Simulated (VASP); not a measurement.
# K (Pm-3m) in VASP: a series of runs

K is run at these levels: r2SCAN; tasks: single point.

Program: VASP 6.6.1. These are calculated values, not measurements. Logs are shortened: lines on timing, memory, paths and dates and some standing lists are left out, and cuts for length are marked.

### 1 The cell of the first run

Symmetry: Pm-3m, No. 221, cubic system. Conventional cell: a = 4.464 Å, b = 4.464 Å, c = 4.464 Å, α = 90.00°, β = 90.00°, γ = 90.00°. K (site symmetry m-3m) has 6 K at 4.46 Å within 5.9 Å.

This isn't the form of K at room conditions, which is bcc.

### 2 Single point, r2SCAN (88.96 Å³/atom)

File POSCAR:

```
K
1.0
    4.4641472935      0.0000000000      0.0000000000
    0.0000000000      4.4641472935      0.0000000000
    0.0000000000      0.0000000000      4.4641472935
K
1
Direct
    0.0000000000      0.0000000000      0.0000000000
```

File INCAR.step1:

```
SYSTEM = K
ALGO = Normal
EDIFF = 1E-5
ENCUT = 550
GGA = PE
GGA_COMPAT = .False.
ISMEAR = -1
LASPH = .True.
LCHARG = .False.
LREAL = .False.
LWAVE = .True.
NBANDS = 10
NELM = 120
PREC = Accurate
SIGMA = 0.1
```

File INCAR.step2:

```
SYSTEM = K
ALGO = Normal
EDIFF = 1E-6
ENCUT = 550
GGA_COMPAT = .False.
ISIF = 2
ISMEAR = -1
ISTART = 1
LASPH = .True.
LCHARG = .True.
LELF = .True.
LMIXTAU = .True.
LREAL = .False.
LVHAR = .True.
LWAVE = .False.
METAGGA = R2SCAN
NBANDS = 10
NELM = 120
PREC = Accurate
SIGMA = 0.1
```

File KPOINTS:

```
k-points
0
Gamma
  8 8 8
  0 0 0
```

Potentials or basis: VASP PAW PBE potentials, release 64 (K_sv).

The run is started by

```console
> cat potpaw_PBE.64/K_sv/POTCAR > POTCAR
> cp INCAR.step1 INCAR
> mpirun -np 1 vasp_std > vasp.out
> cp INCAR.step2 INCAR
> mpirun -np 1 vasp_std > vasp.out
```

OUTCAR:

```text
SYSTEM = K
   EDIFF = 1E-6
   ENCUT = 550
   ISIF = 2
   ISMEAR = -1
   ISTART = 1
   LASPH = .True.
   LREAL = .False.
   METAGGA = R2SCAN
   NELM = 120
   PREC = Accurate

 ion  position               nearest neighbor table
   1  0.000  0.000  0.000-

  LATTYP: Found a simple cubic cell.
 ALAT       =     4.4641472935

  Lattice vectors:

 A1 = (   4.4641472935,   0.0000000000,   0.0000000000)
 A2 = (   0.0000000000,   4.4641472935,   0.0000000000)
 A3 = (   0.0000000000,   0.0000000000,   4.4641472935)

Analysis of symmetry for initial positions (statically):
=====================================================================
 Subroutine PRICEL returns:
 Original cell was already a primitive cell.

 Routine SETGRP: Setting up the symmetry group for a
 simple cubic supercell.

 Subroutine GETGRP returns: Found 48 space group operations
 (whereof 48 operations were pure point group operations)
 out of a pool of 48 trial point group operations.

The static configuration has the point symmetry O_h .

Analysis of symmetry for dynamics (positions and initial velocities):
=====================================================================
 Subroutine PRICEL returns:
 Original cell was already a primitive cell.

 Routine SETGRP: Setting up the symmetry group for a
 simple cubic supercell.

 Subroutine GETGRP returns: Found 48 space group operations
 (whereof 48 operations were pure point group operations)
 out of a pool of 48 trial point group operations.

The dynamic configuration has the point symmetry O_h .

 Subroutine INISYM returns: Found 48 space group operations
 (whereof 48 operations are pure point group operations),
 and found     1 'primitive' translations

----------------------------------------------------------------------------------------

                                     Primitive cell

  volume of cell :      88.9643

  direct lattice vectors                    reciprocal lattice vectors
     4.464147293  0.000000000  0.000000000     0.224006946  0.000000000  0.000000000
     0.000000000  4.464147293  0.000000000     0.000000000  0.224006946  0.000000000
     0.000000000  0.000000000  4.464147293     0.000000000  0.000000000  0.224006946

  length of vectors
     4.464147293  4.464147293  4.464147293     0.224006946  0.224006946  0.224006946

  position of ions in fractional coordinates (direct lattice)
     0.000000000  0.000000000  0.000000000

  ion indices of the primitive-cell ions
   primitive index   ion index
                 1           1

----------------------------------------------------------------------------------------

 KPOINTS: k-points

Automatic generation of k-mesh.
 Grid dimensions read from file:
 generate k-points for:    8    8    8

 Generating k-lattice:

  Cartesian coordinates                     Fractional coordinates (reciprocal lattice)
     0.028000868  0.000000000  0.000000000     0.125000000  0.000000000  0.000000000
     0.000000000  0.028000868  0.000000000     0.000000000  0.125000000  0.000000000
     0.000000000  0.000000000  0.028000868     0.000000000  0.000000000  0.125000000

  Length of vectors
     0.028000868  0.028000868  0.028000868

  Shift w.r.t. Gamma in fractional coordinates (k-lattice)
     0.000000000  0.000000000  0.000000000

 Subroutine IBZKPT returns following result:
 ===========================================

 Found     35 irreducible k-points:

 Following reciprocal coordinates:
            Coordinates               Weight
  0.000000  0.000000  0.000000      1.000000
  0.125000  0.000000  0.000000      6.000000
  0.250000  0.000000  0.000000      6.000000
  0.375000  0.000000  0.000000      6.000000
  0.500000  0.000000  0.000000      3.000000
  0.125000  0.125000  0.000000     12.000000
[... 16 lines left out ...]
  0.375000  0.375000  0.125000     24.000000
  0.500000  0.375000  0.125000     24.000000
 [... further k-points ...]
   k-points           NKPTS =     35   k-points in BZ     NKDIM =     35   number of bands    NBANDS=     10
   number of dos      NEDOS =    301   number of ions     NIONS =      1
   total plane-waves  NPLWV =  46656
   dimension x,y,z NGX =    36 NGY =   36 NGZ =   36
   dimension x,y,z NGXF=    72 NGYF=   72 NGZF=   72
   ions per type =               1
   NGX,Y,Z   is equivalent  to a cutoff of  13.41, 13.41, 13.41 a.u.
   NGXF,Y,Z  is equivalent  to a cutoff of  26.81, 26.81, 26.81 a.u.
 SYSTEM =  K
   PREC   = accura    normal or accurate (medium, high low for compatibility)
   ISTART =      1    job   : 0-new  1-cont  2-samecut
   ICHARG =      0    charge: 1-file 2-atom 10-const
   ISPIN  =      1    spin polarized calculation?
   LNONCOLLINEAR =      F non collinear calculations
   LSORBIT =      F    spin-orbit coupling
   LASPH  =      T    aspherical Exc in radial PAW
   ENCUT  =  550.0 eV  40.42 Ry    6.36 a.u.   8.54  8.54  8.54*2*pi/ulx,y,z
   NELM   =    120;   NELMIN=  2; NELMDL=  0     # of ELM steps
   EDIFF  = 0.1E-05   stopping-criterion for ELM
   LREAL  =      F    real-space projection
   EDIFFG = 0.1E-04   stopping-criterion for IOM
   NSW    =      0    number of steps for IOM
   IBRION =     -1    ionic relax: 0-MD 1-quasi-New 2-CG
   NFREE  =      0    steps in history (QN), initial steepest desc. (CG)
   ISIF   =      2    stress and relaxation
   ISYM   =      2    0-nonsym 1-usesym 2-fastsym
   POTIM  = 0.5000    time-step for ionic-motion
   TEBEG  =    0.0;   TEEND  =   0.0 temperature during run
   PSTRESS=    0.0 pullay stress
   NELECT =       9.0000    total number of electrons
   NUPDOWN=      -1.0000    fix difference up-down
   EMIN   =  10.00;   EMAX   =-10.00  energy-range for DOS
   EFERMI =   0.00;   METHOD = LEGACY
   ISMEAR =    -1;   SIGMA  =   0.10  broadening in eV -4-tet -1-fermi 0-gaus
   EFERMI_NEDOS =   21; number of points for ismear=-14 and -15
   IALGO  =     38    algorithm
   IMIX   =      4    mixing-type and parameters
     AMIX     =   0.40;   BMIX     =  1.00
     AMIX_MAG =   1.60;   BMIX_MAG =  1.00
  volume/ion in A,a.u.               =      88.96       600.36
  Fermi-wavevector in a.u.,A,eV,Ry     =   0.762811  1.441504  7.916974  0.581881
  Thomas-Fermi vector in A             =   1.862355
   LORBIT       =      0    0 simple, 1 ext, 2 COOP (PROOUT), +10 PAW based schemes
   METAGGA = R2SCAN    functional components
   LHFCALC =     F    Hartree Fock is set to
   AEXX    =    0.0000 exact exchange contribution
   IVDW    =     0    specifies the selected vdW correction
   LEPSILON=     F    determine dielectric tensor
   LRPA    =     F    only Hartree local field effects (RPA)
 non-spin polarized calculation
  energy-cutoff  :      550.00
  volume of cell :       88.96
 maximum number of plane-waves:      2624
 NGX is ok and might be reduce to    36

 number of electron       8.9999999 magnetization

 Free energy of the ion-electron system (eV)
  ---------------------------------------------------
  ext. energy  EPLUGINS =         0.00000000
  ---------------------------------------------------
  free energy    TOTEN  =        -5.91039949 eV

  energy without entropy =       -5.88733671  energy(sigma->0) =       -5.89886810

 E-fermi :  -0.3961     XC(G=0):  -5.4413

 val. band max:       -0.5914315186   @ k =   0.3750   0.2500   0.1250
 cond. band min:      -0.3416305487   @ k =   0.5000   0.0000   0.0000
 fundamental gap:      0.2498009699
 Fermi energy:        -0.3960649448

 k-point     1 :       0.0000    0.0000    0.0000
  band No.  band energies     occupation
      1     -34.3849      2.00000
      2     -17.0564      2.00000
      3     -17.0564      2.00000
      4     -17.0564      2.00000
      5      -2.4639      2.00000
      6       2.7737      0.00000
      7       2.7737      0.00000
      8       6.0270      0.00000
      9       6.0277      0.00000
     10       6.0278      0.00000

 k-point     2 :       0.1250    0.0000    0.0000
  band No.  band energies     occupation
      1     -34.3845      2.00000
      2     -17.0650      2.00000
      3     -17.0557      2.00000
      4     -17.0557      2.00000
      5      -2.3214      2.00000
      6       2.5535      0.00000
      7       2.8496      0.00000
      8       5.4302      0.00000
      9       5.4302      0.00000
     10       5.5928      0.00000

 k-point     3 :       0.2500    0.0000    0.0000
  band No.  band energies     occupation
      1     -34.3836      2.00000
      2     -17.0854      2.00000
      3     -17.0540      2.00000
      4     -17.0540      2.00000
      5      -1.9020      2.00000
      6       1.7905      0.00000
      7       3.0541      0.00000
      8       4.9570      0.00000
      9       4.9570      0.00000
     10       5.5039      0.00000

 k-point     4 :       0.3750    0.0000    0.0000
  band No.  band energies     occupation
      1     -34.3827      2.00000
      2     -17.1057      2.00000
      3     -17.0522      2.00000
      4     -17.0522      2.00000
      5      -1.2281      1.99951
      6       0.7180      0.00003
      7       3.3007      0.00000
      8       4.6530      0.00000
      9       4.6530      0.00000
     10       6.0372      0.00000
[... 222 lines left out ...]
 k-point    22 :       0.5000    0.2500    0.1250
  band No.  band energies     occupation
      1     -34.3807      2.00000
      2     -17.1094      2.00000
      3     -17.0784      2.00000
      4     -17.0571      2.00000
      5       0.1308      0.01025
      6       0.4065      0.00065
      7       3.1348      0.00000
      8       3.3587      0.00000
      9       4.5033      0.00000
     10       4.9783      0.00000

 k-point    23 :       0.3750    0.3750    0.1250
  band No.  band energies     occupation
      1     -34.3802      2.00000
      2     -17.0992      2.00000
      3     -17.0985      2.00000
      4     -17.0561      2.00000
      5      -0.0038      0.03882
      6       1.7212      0.00000
      7       1.8716      0.00000
      8       3.2946      0.00000
      9       4.5325      0.00000
     10       4.8844      0.00000

 k-point    24 :       0.5000    0.3750    0.1250
  band No.  band energies     occupation
      1     -34.3799      2.00000
      2     -17.1069      2.00000
      3     -17.0978      2.00000
      4     -17.0554      2.00000
      5       0.5724      0.00012
      6       1.0722      0.00000
      7       2.2686      0.00000
      8       2.8024      0.00000
      9       4.7129      0.00000
     10       4.8172      0.00000

 [... further k-points ...]

------------------------ aborting loop because EDIFF is reached ----------------------------------------

  FORCE on cell =-STRESS in cart. coord.  units (eV):
  Direction    XX          YY          ZZ          XY          YZ          ZX
  --------------------------------------------------------------------------------------
  -------------------------------------------------------------------------------------
  Total       -0.1440867     -0.1440867     -0.1440867     -0.0000000      0.0000000     -0.0000000
  in kB       -2.5948902     -2.5948902     -2.5948902     -0.0000000      0.0000000     -0.0000000
  external PRESSURE =      -2.5948902 kB  Pullay stress =       0.0000000 kB

 VOLUME and BASIS-vectors are now :
 -----------------------------------------------------------------------------
  energy-cutoff  :      550.00
  volume of cell :       88.96
      direct lattice vectors                 reciprocal lattice vectors
     4.464147293  0.000000000  0.000000000     0.224006946  0.000000000  0.000000000
     0.000000000  4.464147293  0.000000000     0.000000000  0.224006946  0.000000000
     0.000000000  0.000000000  4.464147293     0.000000000  0.000000000  0.224006946

 POSITION                                       TOTAL-FORCE (eV/Angst)
 -----------------------------------------------------------------------------------
      0.00000      0.00000      0.00000         0.000000      0.000000      0.000000
 -----------------------------------------------------------------------------------
    total drift:                                0.000000      0.000000     -0.000000

  FREE ENERGIE OF THE ION-ELECTRON SYSTEM (eV)
  ---------------------------------------------------
  free  energy   TOTEN  =        -5.9103994923 eV

  energy  without entropy=       -5.8873367099  energy(sigma->0) =       -5.89886810
```

Wall time 1.8 min (1 thread of Intel Xeon 8481C, shared host); peak memory 0.23 GiB.

What came out:

```
Free energy            : -5.9104 eV
Pressure               : -0.3 GPa
Band gap on the k mesh : zero (an odd number of electrons rules out a gap without spin polarisation)
```

Levels at points of the mesh, in eV from the Fermi level:
```
           k point  band 1  band 2  band 3  band 4  band 5  band 6  band 7  band 8  band 9
(0.00, 0.00, 0.00)  -33.99  -16.66  -16.66  -16.66   -2.07    3.17    3.17    6.42    6.42
(0.50, 0.00, 0.00)  -33.99  -16.72  -16.66  -16.66    0.05    0.07    3.82    4.94    4.94
(0.50, 0.50, 0.00)  -33.98  -16.71  -16.71  -16.65    1.22    2.10    2.10    2.31    5.39
(0.50, 0.50, 0.50)  -33.98  -16.70  -16.70  -16.70    2.46    2.46    2.46    4.31    4.31
```

Caveat: the PAW data sets were made with another functional, which shifts forces and pressure a little.

### 3 Single point, r2SCAN (73.08 Å³/atom)

This run uses another cell than the first one, of 73.08 Å³/atom.

File POSCAR:

```
K
1.0
    4.1808230217      0.0000000000      0.0000000000
    0.0000000000      4.1808230217      0.0000000000
    0.0000000000      0.0000000000      4.1808230217
K
1
Direct
    0.0000000000      0.0000000000      0.0000000000
```

File INCAR.step1:

```
SYSTEM = K
  ALGO = Normal
  EDIFF = 1E-5
  ENCUT = 550
  GGA = PE
  GGA_COMPAT = .FALSE.
  ISMEAR = -1
  LASPH = .TRUE.
  LCHARG = .FALSE.
  LREAL = .FALSE.
  LWAVE = .TRUE.
  NBANDS = 10
  NELM = 120
  PREC = Accurate
  SIGMA = 0.1
```

File INCAR.step2:

```
SYSTEM = K
  ALGO = Normal
  EDIFF = 1E-6
  ENCUT = 550
  GGA_COMPAT = .FALSE.
  ISIF = 2
  ISMEAR = -1
  ISTART = 1
  LASPH = .TRUE.
  LCHARG = .TRUE.
  LELF = .TRUE.
  LMIXTAU = .TRUE.
  LREAL = .FALSE.
  LVHAR = .TRUE.
  LWAVE = .FALSE.
  METAGGA = R2SCAN
  NBANDS = 10
  NELM = 120
  PREC = Accurate
  SIGMA = 0.1
```

File KPOINTS:

```
k-points
0
G
  8 8 8
  0 0 0
```

Potentials or basis: VASP PAW PBE potentials, release 64 (K_sv).

The run is started by

```console
> cat potpaw_PBE.64/K_sv/POTCAR > POTCAR
> cp INCAR.step1 INCAR
> mpirun -np 1 vasp_std > vasp.out
> cp INCAR.step2 INCAR
> mpirun -np 1 vasp_std > vasp.out
```

Wall time 67 s (1 thread of Intel Xeon Platinum 8559C (Emerald Rapids), shared host); peak memory 0.18 GiB.

Results (log left out):

| Property | Result |
| --- | --- |
| Free energy | -5.9125 eV |
| Pressure | 0.3 GPa |
| Band gap on the k mesh | zero (an odd number of electrons rules out a gap without spin polarisation) |

Levels at points of the mesh, in eV from the Fermi level:
```
           k point  band 1  band 2  band 3  band 4  band 5  band 6  band 7  band 8
(0.00, 0.00, 0.00)  -33.90  -16.56  -16.56  -16.56   -2.31    3.20    3.20    6.82
(0.50, 0.00, 0.00)  -33.89  -16.67  -16.55  -16.55    0.05    0.13    3.92    5.17
(0.50, 0.50, 0.00)  -33.89  -16.65  -16.65  -16.54    1.06    2.44    2.44    2.63
(0.50, 0.50, 0.50)  -33.88  -16.64  -16.64  -16.64    2.42    2.42    2.42    4.59
```

Caveat: the PAW data sets were made with another functional, which shifts forces and pressure a little.

The gap in the log of VASP goes by the Fermi energy; the results here count the filled bands.